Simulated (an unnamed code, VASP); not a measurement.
One calculation of Si2B2W, two programs

```
Si B W
1.0
     3.58983    0.00000    0.00000
     0.00000    3.58983    0.00000
     0.00000    0.00000    4.22408
Si B W
2 2 1
Direct
  0.50000 0.50000 0.31508
  0.00000 0.00000 0.14250
  0.50000 0.00000 0.89487
  0.00000 0.50000 0.89487
  0.00000 0.00000 0.69011
```

Alike in both runs: task relaxation of cell and atoms; functional PBE; k mesh 6 × 6 × 4; occupations gaussian, width 0.1 eV; no spin polarisation.

```csv
,VASP,unnamed code
version,VASP 6.6.1,unnamed code
potentials or method,"VASP PAW PBE potentials, release 64 (Si, B, W_sv)","scalar-relativistic, plane waves, PAW"
plane-wave cutoff (eV),600,420
valence electrons in the cell,28,28
```

The unnamed code gave:

- gap on the k mesh at the Fermi level, each at its own relaxed structure (eV): none
- relaxed volume (Å³/atom): 11.51
- relaxed length of the cell vector where the two differ most in proportion (Å): 6.021

Q: What did VASP give for the same quantities?

A: gap on the k mesh at the Fermi level, each at its own relaxed structure (eV): none; relaxed volume (Å³/atom): 11.49; relaxed length of the cell vector where the two differ most in proportion (Å): 6.011.

A gap of «none» marks a metal or a gap that the smearing closes.

The k mesh is coarse, so the values compare programs but aren't converged. Neither program's run includes spin-orbit coupling.

Run times:

|  | VASP | unnamed code |
| --- | --- | --- |
| wall time | not given | 128 s |
| run on | 1 core | 1 thread |
| processor | Intel Xeon Platinum 8259CL (Skylake/Cascade Lake) | Arm Neoverse N1 |
| launch command | `mpirun -np 1 vasp_std > vasp.out` | `dft run input.yaml --threads 1 --pin off --max-ram 2560MiB --backend cpu --events-out ev --progress --plain --runs-dir out` |

Each time is that of a single run on a shared host, so it is rough. The unnamed code's time covers its whole relaxation, of 19 steps. The unnamed code was a development build.
